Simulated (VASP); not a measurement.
# Fe (Fm-3m) in VASP: notebook, part 2 of 2

VASP 6.6.1. Earlier steps stand in the parts before.

## Step 3: Single point, PBE+D3(BJ)

This run uses another cell than the first one, of 10.03 Å³/atom, 0.978 times its volume.

INCAR reads:

```
SYSTEM = Fe
  ALGO = Normal
  EDIFF = 1E-6
  ENCUT = 600
  GGA = PE
  GGA_COMPAT = .FALSE.
  ISIF = 2
  ISMEAR = 1
  IVDW = 12
  LASPH = .TRUE.
  LCHARG = .FALSE.
  LREAL = .FALSE.
  LWAVE = .FALSE.
  NBANDS = 10
  NELM = 120
  PREC = Accurate
  SIGMA = 0.01
```

KPOINTS reads:

```
k-points
0
G
  9 9 9
  0 0 0
```

POSCAR reads:

```
Fe
1.0
    0.0000000000      1.7115059924      1.7115059924
    1.7115059924      0.0000000000      1.7115059924
    1.7115059924      1.7115059924      0.0000000000
Fe
1
Direct
    0.0000000000      0.0000000000      0.0000000000
```

Potentials or basis: VASP PAW PBE potentials, release 64 (Fe).

The run is started by

```bash
cat potpaw_PBE.64/Fe/POTCAR > POTCAR
mpirun -np 1 vasp_std > vasp.out
```

OUTCAR:

```text
SYSTEM = Fe
   EDIFF = 1E-6
   ENCUT = 600
   GGA = PE
   ISIF = 2
   ISMEAR = 1
   IVDW = 12
   LASPH = .TRUE.
   LREAL = .FALSE.
   NELM = 120
   PREC = Accurate
 IVDW          = 12

 ion  position               nearest neighbor table
   1  0.000  0.000  0.000-

  LATTYP: Found a face centered cubic cell.
 ALAT       =     3.4230119848

  Lattice vectors:

 A1 = (   0.0000000000,   1.7115059924,   1.7115059924)
 A2 = (   1.7115059924,   0.0000000000,   1.7115059924)
 A3 = (   1.7115059924,   1.7115059924,   0.0000000000)

Analysis of symmetry for initial positions (statically):
=====================================================================
 Subroutine PRICEL returns:
 Original cell was already a primitive cell.

 Routine SETGRP: Setting up the symmetry group for a
 face centered cubic supercell.

 Subroutine GETGRP returns: Found 48 space group operations
 (whereof 48 operations were pure point group operations)
 out of a pool of 48 trial point group operations.

The static configuration has the point symmetry O_h .

Analysis of symmetry for dynamics (positions and initial velocities):
=====================================================================
 Subroutine PRICEL returns:
 Original cell was already a primitive cell.

 Routine SETGRP: Setting up the symmetry group for a
 face centered cubic supercell.

 Subroutine GETGRP returns: Found 48 space group operations
 (whereof 48 operations were pure point group operations)
 out of a pool of 48 trial point group operations.

The dynamic configuration has the point symmetry O_h .

 Subroutine INISYM returns: Found 48 space group operations
 (whereof 48 operations are pure point group operations),
 and found     1 'primitive' translations

----------------------------------------------------------------------------------------

                                     Primitive cell

  volume of cell :      10.0269

  direct lattice vectors                    reciprocal lattice vectors
     0.000000000  1.711505992  1.711505992    -0.292140374  0.292140374  0.292140374
     1.711505992  0.000000000  1.711505992     0.292140374 -0.292140374  0.292140374
     1.711505992  1.711505992  0.000000000     0.292140374  0.292140374 -0.292140374

  length of vectors
     2.420434987  2.420434987  2.420434987     0.506001970  0.506001970  0.506001970

  position of ions in fractional coordinates (direct lattice)
     0.000000000  0.000000000  0.000000000

  ion indices of the primitive-cell ions
   primitive index   ion index
                 1           1

----------------------------------------------------------------------------------------

 KPOINTS: k-points

Automatic generation of k-mesh.
 Grid dimensions read from file:
 generate k-points for:    9    9    9

 Generating k-lattice:

  Cartesian coordinates                     Fractional coordinates (reciprocal lattice)
    -0.032460042  0.032460042  0.032460042     0.111111111  0.000000000  0.000000000
     0.032460042 -0.032460042  0.032460042     0.000000000  0.111111111  0.000000000
     0.032460042  0.032460042 -0.032460042     0.000000000  0.000000000  0.111111111

  Length of vectors
     0.056222441  0.056222441  0.056222441

  Shift w.r.t. Gamma in fractional coordinates (k-lattice)
     0.000000000  0.000000000  0.000000000

 Subroutine IBZKPT returns following result:
 ===========================================

 Found     35 irreducible k-points:

 Following reciprocal coordinates:
            Coordinates               Weight
  0.000000  0.000000  0.000000      1.000000
  0.111111  0.000000  0.000000      8.000000
  0.222222  0.000000  0.000000      8.000000
  0.333333  0.000000  0.000000      8.000000
  0.444444  0.000000  0.000000      8.000000
  0.111111  0.111111  0.000000      6.000000
[... 16 lines left out ...]
 -0.333333  0.333333  0.000000     12.000000
  0.444444  0.444444  0.000000      6.000000
 [... further k-points ...]
   k-points           NKPTS =     35   k-points in BZ     NKDIM =     35   number of bands    NBANDS=     10
   number of dos      NEDOS =    301   number of ions     NIONS =      1
   total plane-waves  NPLWV =   8000
   dimension x,y,z NGX =    20 NGY =   20 NGZ =   20
   dimension x,y,z NGXF=    40 NGYF=   40 NGZF=   40
   ions per type =               1
   NGX,Y,Z   is equivalent  to a cutoff of  13.74, 13.74, 13.74 a.u.
   NGXF,Y,Z  is equivalent  to a cutoff of  27.47, 27.47, 27.47 a.u.
 SYSTEM =  Fe
   PREC   = accura    normal or accurate (medium, high low for compatibility)
   ISTART =      0    job   : 0-new  1-cont  2-samecut
   ICHARG =      2    charge: 1-file 2-atom 10-const
   ISPIN  =      1    spin polarized calculation?
   LNONCOLLINEAR =      F non collinear calculations
   LSORBIT =      F    spin-orbit coupling
   LASPH  =      T    aspherical Exc in radial PAW
   ENCUT  =  600.0 eV  44.10 Ry    6.64 a.u.   4.83  4.83  4.83*2*pi/ulx,y,z
   NELM   =    120;   NELMIN=  2; NELMDL= -5     # of ELM steps
   EDIFF  = 0.1E-05   stopping-criterion for ELM
   LREAL  =      F    real-space projection
[... 7 lines left out ...]
   TEBEG  =    0.0;   TEEND  =   0.0 temperature during run
   PSTRESS=    0.0 pullay stress
   NELECT =       8.0000    total number of electrons
   NUPDOWN=      -1.0000    fix difference up-down
   EMIN   =  10.00;   EMAX   =-10.00  energy-range for DOS
   EFERMI =   0.00;   METHOD = LEGACY
   ISMEAR =     1;   SIGMA  =   0.01  broadening in eV -4-tet -1-fermi 0-gaus
   EFERMI_NEDOS =   21; number of points for ismear=-14 and -15
   IALGO  =     38    algorithm
   IMIX   =      4    mixing-type and parameters
     AMIX     =   0.40;   BMIX     =  1.00
     AMIX_MAG =   1.60;   BMIX_MAG =  1.00
  volume/ion in A,a.u.               =      10.03        67.66
  Fermi-wavevector in a.u.,A,eV,Ry     =   1.518389  2.869339 31.368305  2.305505
  Thomas-Fermi vector in A             =   2.627516
   LORBIT       =      0    0 simple, 1 ext, 2 COOP (PROOUT), +10 PAW based schemes
   GGA     = PE    functional components
   LHFCALC =     F    Hartree Fock is set to
   AEXX    =    0.0000 exact exchange contribution
   IVDW    =    12    specifies the selected vdW correction
   LEPSILON=     F    determine dielectric tensor
   LRPA    =     F    only Hartree local field effects (RPA)
 non-spin polarized calculation
 Methfessel and Paxton  Order N= 1 SIGMA  =   0.01
  energy-cutoff  :      600.00
  volume of cell :       10.03
 maximum number of plane-waves:       347
   NGX =  9   NGY =  9   NGZ =  9

 number of electron       8.0000001 magnetization

 Free energy of the ion-electron system (eV)
  ---------------------------------------------------
  ext. energy  EPLUGINS =         0.00000000
  ---------------------------------------------------
  free energy    TOTEN  =        -8.07552491 eV

  energy without entropy =       -8.07538092  energy(sigma->0) =       -8.07547692

 E-fermi :   7.1146     XC(G=0): -13.8892

 val. band max:        7.0601854075   @ k =   0.1111   0.1111   0.0000
 cond. band min:       7.1162427500   @ k =  -0.4444   0.3333   0.0000
 fundamental gap:      0.0560573425
 Fermi energy:         7.1146163630

 k-point     1 :       0.0000    0.0000    0.0000
  band No.  band energies     occupation
      1      -1.9177      2.00000
      2       5.3399      2.00000
      3       5.3399      2.00000
      4       5.3399      2.00000
      5       6.9405      2.00000
      6       6.9405      2.00000
      7      30.5303      0.00000
      8      36.1922      0.00000
      9      36.1922      0.00000
     10      36.1922      0.00000

 k-point     2 :       0.1111    0.0000    0.0000
  band No.  band energies     occupation
      1      -1.3902      2.00000
      2       5.1507      2.00000
      3       5.4828      2.00000
      4       5.4828      2.00000
      5       6.8791      2.00000
      6       6.8791      2.00000
      7      29.6148      0.00000
      8      32.6544      0.00000
      9      35.7334      0.00000
     10      35.7334      0.00000
[... 274 lines left out ...]
 k-point    24 :       0.4444    0.4444    0.0000
  band No.  band energies     occupation
      1       1.9871      2.00000
      2       2.7699      2.00000
      3       7.9735      0.00000
      4       8.1933      0.00000
      5       8.1933      0.00000
      6       9.6538      0.00000
      7      19.9129      0.00000
      8      23.8215      0.00000
      9      23.8215      0.00000
     10      29.0252      0.00000

 [... further k-points ...]

------------------------ aborting loop because EDIFF is reached ----------------------------------------

 Edisp (eV)   -0.40662

 E8    (eV) :    -0.1818

  FORCE on cell =-STRESS in cart. coord.  units (eV):
  Direction    XX          YY          ZZ          XY          YZ          ZX
  --------------------------------------------------------------------------------------
  -------------------------------------------------------------------------------------
  Total      -0.04902    -0.04902    -0.04902     0.00000     0.00000     0.00000
  in kB      -7.83294    -7.83294    -7.83294     0.00000     0.00000     0.00000
  external pressure =       -7.83 kB  Pullay stress =        0.00 kB

 VOLUME and BASIS-vectors are now :
 -----------------------------------------------------------------------------
  energy-cutoff  :      600.00
  volume of cell :       10.03
      direct lattice vectors                 reciprocal lattice vectors
     0.000000000  1.711505992  1.711505992    -0.292140374  0.292140374  0.292140374
     1.711505992  0.000000000  1.711505992     0.292140374 -0.292140374  0.292140374
     1.711505992  1.711505992  0.000000000     0.292140374  0.292140374 -0.292140374

 POSITION                                       TOTAL-FORCE (eV/Angst)
 -----------------------------------------------------------------------------------
      0.00000      0.00000      0.00000         0.000000      0.000000     -0.000000
 -----------------------------------------------------------------------------------
    total drift:                                0.000000     -0.000000     -0.000000

  FREE ENERGIE OF THE ION-ELECTRON SYSTEM (eV)
  ---------------------------------------------------
  free  energy   TOTEN  =        -8.4821433122 eV

  energy  without entropy=       -8.4819993206  energy(sigma->0) =       -8.48209531
```

OSZICAR:

```text
N       E                     dE             d eps       ncg     rms          rms(c)
DAV:   1     0.178824471547E+02    0.17882E+02   -0.47090E+03   740   0.119E+03
DAV:   2    -0.907088482797E+01   -0.26953E+02   -0.25269E+02   712   0.138E+02
DAV:   3    -0.962592761046E+01   -0.55504E+00   -0.55435E+00   776   0.248E+01
DAV:   4    -0.962828326827E+01   -0.23557E-02   -0.23553E-02   748   0.144E+00
DAV:   5    -0.962830060505E+01   -0.17337E-04   -0.17337E-04   750   0.121E-01    0.124E+01
DAV:   6    -0.818209152078E+01    0.14462E+01   -0.12105E+01   758   0.553E+01    0.167E+00
DAV:   7    -0.809704051770E+01    0.85051E-01   -0.58369E-01   774   0.119E+01    0.820E-01
DAV:   8    -0.808141746610E+01    0.15623E-01   -0.11868E-02  1012   0.119E+00    0.351E-01
DAV:   9    -0.807554717386E+01    0.58703E-02   -0.46695E-03   856   0.447E-01    0.628E-02
DAV:  10    -0.807552685974E+01    0.20314E-04   -0.88531E-05   890   0.130E-01    0.205E-02
DAV:  11    -0.807552453964E+01    0.23201E-05   -0.25427E-06   498   0.206E-02    0.203E-03
DAV:  12    -0.807552491499E+01   -0.37534E-06   -0.11710E-07   368   0.389E-03
   1 F= -.84821433E+01 E0= -.84820953E+01  d E =-.143992E-03
```

It took 3.6 s on 1 thread of Intel Xeon Platinum 8488C (Sapphire Rapids), shared host; peak memory 0.13 GiB.

Results:

```
Free energy                : -8.4821 eV
Pressure                   : -0.8 GPa
Band gap on the k mesh     : zero (band 4 reaches 8.19 eV, above the bottom of band 5 at 6.34 eV)
Dispersion energy per atom : -0.407 eV
```

Levels at points of the mesh, in eV from the Fermi level:
```csv
k point,band 1,band 2,band 3,band 4,band 5,band 6,band 7,band 8
"(0.00, 0.00, 0.00)",-9.03,-1.77,-1.77,-1.77,-0.17,-0.17,23.42,29.08
```

Caveat: the run has no spin polarisation; pairwise dispersion overbinds metals, which lowers pressure and volume.
